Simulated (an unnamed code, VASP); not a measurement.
# Two plane-wave programs on NiCl

The input POSCAR:

```
NiCl
1.0
    3.3105420000      0.0000000000      0.0000000000
    0.0000000000      3.3105420000      0.0000000000
    0.0000000000      0.0000000000      3.3105420000
Ni Cl
1 1
Direct
    0.5000000000      0.5000000000      0.5000000000
    0.0000000000      0.0000000000      0.0000000000
```

File INCAR.step1:

```
SYSTEM = NiCl
  ALGO = Normal
  EDIFF = 1E-5
  EDIFFG = -0.005
  ENCUT = 660
  GGA = PE
  GGA_COMPAT = .FALSE.
  IBRION = 2
  ISIF = 3
  ISMEAR = -1
  LASPH = .TRUE.
  LCHARG = .FALSE.
  LREAL = .FALSE.
  LWAVE = .TRUE.
  NELM = 120
  NELMIN = 4
  NSW = 100
  PREC = Accurate
  SIGMA = 0.1
```

File INCAR.step2:

```
SYSTEM = NiCl
  ALGO = Normal
  EDIFF = 1E-7
  EDIFFG = -0.01
  ENCUT = 660
  GGA_COMPAT = .FALSE.
  IBRION = 2
  ISIF = 3
  ISMEAR = -1
  ISTART = 1
  LASPH = .TRUE.
  LCHARG = .FALSE.
  LMIXTAU = .TRUE.
  LREAL = .FALSE.
  LWAVE = .FALSE.
  METAGGA = R2SCAN
  NELM = 120
  NELMIN = 4
  NSW = 60
  PREC = Accurate
  SIGMA = 0.1
```

File KPOINTS:

```
k-points
0
G
  8 8 8
  0 0 0
```

Input for the unnamed code:

```yaml
crystal:
  lattice:
    - [3.310542, 0.0, 0.0]
    - [0.0, 3.310542, 0.0]
    - [0.0, 0.0, 3.310542]
  atoms:
    - { symbol: Ni, position: [0.5, 0.5, 0.5] }
    - { symbol: Cl, position: [0.0, 0.0, 0.0] }
  symmetry: { tolerance: 0.0003 }
kpoints:
  mp_grid: { grid: [8, 8, 8], shift: [0, 0, 0] }
magnetization:
  spin_polarized: false
scf:
  occupations: { method: fermi_dirac }
  initial_density: { chi_scale: 0.0 }
hamiltonian:
  pseudopotentials: { kind: paw }
  xc: r2scan
basis:
  ecutwfc: 500
output:
  forces: true
  stress: true
  eigenvalues: true
relax:
  max_steps: 40
  cell: {}
```

Alike in both runs: task relaxation of cell and atoms; functional r2SCAN; k mesh 8 × 8 × 8; no spin polarisation.

```csv
,VASP,unnamed code
version,VASP 6.6.1,unnamed code
potentials or method,"VASP PAW PBE potentials, release 64 (Ni, Cl)",PAW plane waves
plane-wave cutoff (eV),660,500
occupations,"fermi-dirac, width 0.1 eV",fermi-dirac
valence electrons in the cell,17,25
```

The unnamed code gave:

* gap on the k mesh at the Fermi level, each at its own relaxed structure (eV): none
* relaxed volume (Å³/atom): 14.31
* relaxed length of the cell vector where the two differ most in proportion (Å): 3.059

Problem. Estimate VASP's values.

Solution. gap on the k mesh at the Fermi level, each at its own relaxed structure (eV): none; relaxed volume (Å³/atom): 14.32; relaxed length of the cell vector where the two differ most in proportion (Å): 3.059.

VASP's potentials were made for PBE, not for r2SCAN. A gap of «none» marks a metal or a gap that the smearing closes. VASP's potentials hold 17 valence electrons a cell and the unnamed code's 25, so a difference there can come from the potentials and not from the codes.

Noted on VASP's run: the volume moved by over 15 %.

Run times:

- unnamed code: 33 s of wall time on 1 thread of an Arm Neoverse V1, started by `dft run input.yaml --threads 1 --pin off --max-ram 2560MiB --backend cpu --events-out ev --progress --plain --runs-dir out`.

Each time is that of a single run on a shared host, so it is rough. The unnamed code's time covers its whole relaxation, of 8 steps. The unnamed code was a development build.
